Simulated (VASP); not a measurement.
Wanted: the native input for a VASP 6.6.1 run.

| Property | Result |
| --- | --- |
| Task | single point |
| Functional | r2SCAN |
| Dispersion | rVV10 |
| Potentials or basis | VASP PAW PBE potentials, release 64 (Zr_sv) |
| Cutoff | 440 eV |
| k mesh | 15 × 15 × 1 |
| Occupations | methfessel-paxton, width 0.1 eV |
| Spin | no spin polarisation |
| Dipole correction | yes |
| Further INCAR settings | ALGO = Normal; EDIFF = 1e-06; NBANDS = 38 |

The system is Zr, a slab with vacuum.

```
Zr
1.0
     3.07769    0.00000    0.00000
    -1.53884    2.66535    0.00000
     0.00000    0.00000   27.23211
Zr
5
Direct
  0.33333 0.66667 0.25705
  0.66667 0.33333 0.35117
  0.33333 0.66667 0.45010
  0.66667 0.33333 0.55116
  0.33333 0.66667 0.65604
```

These files were run (other wordings do the same):

POSCAR

```
Zr
1.0
    3.0776866159      0.0000000000      0.0000000000
   -1.5388433080      2.6653547943      0.0000000000
    0.0000000000      0.0000000000     27.2321072276
Zr
5
Direct
    0.3333333333      0.6666666667      0.2570495166
    0.6666666667      0.3333333333      0.3511704621
    0.3333333333      0.6666666667      0.4501040355
    0.6666666667      0.3333333333      0.5511560878
    0.3333333333      0.6666666667      0.6560403973
```

INCAR.step1

```
SYSTEM = Zr
ALGO = Normal ; DIPOL = 0.5 0.5 0.453
EDIFF = 1E-5 ; ENCUT = 440
GGA = PE ; GGA_COMPAT = .False.
IDIPOL = 3 ; ISMEAR = 1
LASPH = .True. ; LCHARG = .False.
LDIPOL = .True. ; LREAL = .False.
LWAVE = .True. ; NBANDS = 38
NELM = 120 ; NELMDL = -8
PREC = Accurate ; SIGMA = 0.1
```

INCAR.step2

```
SYSTEM = Zr
ALGO = Normal ; BPARAM = 11.95
CPARAM = 0.0093 ; DIPOL = 0.5 0.5 0.453
EDIFF = 1E-6 ; ENCUT = 440
GGA_COMPAT = .False. ; IDIPOL = 3
ISIF = 2 ; ISMEAR = 1
ISTART = 1 ; IVDW_NL = 2
LASPH = .True. ; LCHARG = .False.
LDIPOL = .True. ; LMIXTAU = .True.
LREAL = .False. ; LUSE_VDW = .True.
LWAVE = .False. ; METAGGA = R2SCAN
NBANDS = 38 ; NELM = 120
PREC = Accurate ; SIGMA = 0.1
```

KPOINTS

```
k-points
0
Gamma
  15 15 1
  0 0 0
```

Potentials or basis: VASP PAW PBE potentials, release 64 (Zr_sv).

The run is started by

```console
$ cat potpaw_PBE.64/Zr_sv/POTCAR > POTCAR
$ cp INCAR.step1 INCAR
$ mpirun -np 1 vasp_std > vasp.out
$ cp INCAR.step2 INCAR
$ mpirun -np 1 vasp_std > vasp.out
```

Results of the run:

* Largest force: 0.545 eV/Å
* Band gap on the k mesh: zero (bands 30 and 31 overlap by 0.88 eV)

Caveat: the PAW data sets were made with another functional, which shifts forces and pressure a little.

Run time: 58 min on 1 thread of Oxide Virtual Turin-like Processor, with other jobs on the host, peak memory 0.78 GiB.
